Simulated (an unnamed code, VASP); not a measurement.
**ZrGe2Pd3: VASP beside the unnamed code**

File INCAR:

```
  ALGO = Normal
  EDIFF = 1E-7
  EDIFFG = -0.08
  ENCUT = 630
  GGA = PE
  GGA_COMPAT = F
  IBRION = 2
  ISIF = 3
  ISMEAR = 0
  LASPH = T
  LCHARG = F
  LREAL = F
  LWAVE = F
  NELM = 120
  NELMIN = 4
  NSW = 36
  PREC = Accurate
  SIGMA = 0.2
```

The input KPOINTS:

```
k-points
0
Gamma
  4 4 3
```

POSCAR

```
ZrGe2Pd3
1.0
    4.0367679700      0.0000000000      0.0000000000
    0.0000000000      4.0367679700      0.0000000000
    0.0000000000      0.0000000000      6.8771402900
Zr Ge Pd
1 2 3
Direct
    0.5000000000      0.5000000000      0.5000000000
    0.0000000000      0.5000000000      0.5000000000
    0.5000000000      0.0000000000      0.5000000000
    0.0000000000      0.0000000000      0.8319358700
    0.0000000000      0.0000000000      0.1680641300
    0.0000000000      0.0000000000      0.5000000000
```

Input for the unnamed code:

```yaml
crystal:
  lattice:
    - [4.03676797, 0.0, 0.0]
    - [0.0, 4.03676797, 0.0]
    - [0.0, 0.0, 6.87714029]
  atoms:
    - { symbol: Zr, position: [0.5, 0.5, 0.5] }
    - { symbol: Ge, position: [0.0, 0.5, 0.5] }
    - { symbol: Ge, position: [0.5, 0.0, 0.5] }
    - { symbol: Pd, position: [0.0, 0.0, 0.83193587] }
    - { symbol: Pd, position: [0.0, 0.0, 0.16806413] }
    - { symbol: Pd, position: [0.0, 0.0, 0.5] }
basis:
  ecutwfc: 420
kpoints:
  mp_grid: { grid: [4, 4, 3] }
hamiltonian:
  xc: pbe
scf:
  occupations: { method: gaussian, width: 0.2 }
  lower_state_search: "off"
output:
  forces: true
  stress: true
  eigenvalues: true
relax:
  adjacent_minimum: "off"
  f_tol: 0.08
  max_steps: 16
  cell: { stress_tol: 0.8 }
```

Alike in both runs: task relaxation of cell and atoms; functional PBE; k mesh 4 × 4 × 3; occupations gaussian, width 0.2 eV; no spin polarisation.

|  | VASP | unnamed code |
| --- | --- | --- |
| version | VASP 6.6.1 | unnamed code |
| potentials or method | VASP PAW PBE potentials, release 64 (Zr_sv, Ge_d, Pd_sv_GW) | scalar-relativistic, plane waves, PAW |
| plane-wave cutoff (eV) | 630 | 420 |
| valence electrons in the cell | 94 | 94 |

|  | VASP | unnamed code | unnamed code less VASP |
| --- | --- | --- | --- |
| gap on the k mesh at the Fermi level, each at its own relaxed structure (eV) | none | none | - |
| relaxed volume (Å³/atom) | 33.48 | 34.31 | +0.834 |
| relaxed length of the cell vector where the two differ most in proportion (Å) | 7.627 | 7.694 | +0.0670 |

A gap of «none» marks a metal or a gap that the smearing closes.

The k mesh is coarse, so the values compare programs but aren't converged. Noted on VASP's run: the volume moved by over 15 %.

How long it took:

|  | VASP | unnamed code |
| --- | --- | --- |
| wall time | not given | 89 s |
| run on | 1 core | 1 thread |
| processor | Intel Xeon Platinum 8259CL (Skylake/Cascade Lake) | Intel Xeon at 2.7 GHz |
| launch command | `mpirun -np 1 vasp_std > vasp.out` | `dft run input.yaml --threads 1 --pin off --max-ram 2560MiB --backend cpu --events-out ev --progress --plain --runs-dir out` |

Each time is that of a single run on a shared host, so it is rough. The unnamed code's time covers its whole relaxation, of 10 steps. The unnamed code was a development build. These times show the scale of the cost.
